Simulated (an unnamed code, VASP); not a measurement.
KBe7 in VASP and in the unnamed code

Contents of INCAR:

```
SYSTEM = KBe7
PREC = Accurate
ENCUT = 600
EDIFF = 1E-6
ISMEAR = 0
SIGMA = 0.1
LREAL = .False.
LASPH = .True.
NELM = 80
ALGO = Normal
ISIF = 3
LWAVE = .False.
LCHARG = .False.
GGA = PE
IBRION = 2
NSW = 90
EDIFFG = -0.04
```

KPOINTS

```
Automatic mesh
0
Gamma
  6 4 2
  0 0 0
```

POSCAR

```
KBe7
1.0
    2.7855437200      0.0000000000      0.0000000000
    0.0000000000      3.9393537000      0.0000000000
    0.0000000000      0.0000000000     11.1421748600
K Be
1 7
Direct
    0.0000000000      0.0000000000      0.0000000000
    0.5000000000      0.5000000000      0.8750000000
    0.0000000000      0.0000000000      0.7500000000
    0.5000000000      0.5000000000      0.6250000000
    0.0000000000      0.0000000000      0.5000000000
    0.5000000000      0.5000000000      0.3750000000
    0.0000000000      0.0000000000      0.2500000000
    0.5000000000      0.5000000000      0.1250000000
```

Input for the unnamed code:

```yaml
crystal:
  lattice:
    - [2.78554372, 0.0, 0.0]
    - [0.0, 3.9393537, 0.0]
    - [0.0, 0.0, 11.14217486]
  atoms:
    - { symbol: K, position: [0.0, 0.0, 0.0] }
    - { symbol: Be, position: [0.5, 0.5, 0.875] }
    - { symbol: Be, position: [0.0, 0.0, 0.75] }
    - { symbol: Be, position: [0.5, 0.5, 0.625] }
    - { symbol: Be, position: [0.0, 0.0, 0.5] }
    - { symbol: Be, position: [0.5, 0.5, 0.375] }
    - { symbol: Be, position: [0.0, 0.0, 0.25] }
    - { symbol: Be, position: [0.5, 0.5, 0.125] }
basis:
  ecutwfc: 420
kpoints:
  mp_grid: { grid: [6, 4, 2] }
hamiltonian:
  xc: pbe
scf:
  occupations: { method: gaussian, width: 0.1 }
  lower_state_search: "off"
output:
  forces: true
  stress: true
  eigenvalues: true
relax:
  adjacent_minimum: "off"
  f_tol: 0.04
  max_steps: 70
  cell: { stress_tol: 0.4 }
```

Alike in both runs: task relaxation of cell and atoms; functional PBE; k mesh 6 × 4 × 2; occupations gaussian, width 0.1 eV; no spin polarisation.

|  | VASP | unnamed code |
| --- | --- | --- |
| version | VASP 6.6.1 | unnamed code |
| potentials or method | VASP PAW PBE potentials, release 64 (K_sv, Be), cutoff 600 eV | scalar-relativistic, plane waves, PAW |
| valence electrons in the cell | 23 | 23 |

|  | VASP | unnamed code | unnamed code less VASP |
| --- | --- | --- | --- |
| gap on the k mesh at the Fermi level, each at its own relaxed structure (eV) | none | none | - |
| relaxed volume (Å³/atom) | 11.15 | 11.08 | -0.069 |
| relaxed length of the cell vector where the two differ most in proportion (Å) | 12.603 | 12.523 | -0.0798 |

A gap of «none» marks a metal or a gap that the smearing closes.

The k mesh is coarse, so the values compare programs but aren't converged. Noted on VASP's run: the volume moved by over 15 %.

Run times:

- unnamed code: 141 s of wall time on 1 thread of an Intel Xeon at 2.5 GHz (Skylake/Cascade Lake), started by `dft run input.yaml --threads 1 --pin off --max-ram 2560MiB --backend cpu --events-out ev --progress --plain --runs-dir out`.

Each run was timed once on a shared host, so it is rough. The unnamed code's time covers its whole relaxation, of 17 steps. The unnamed code was a development build.
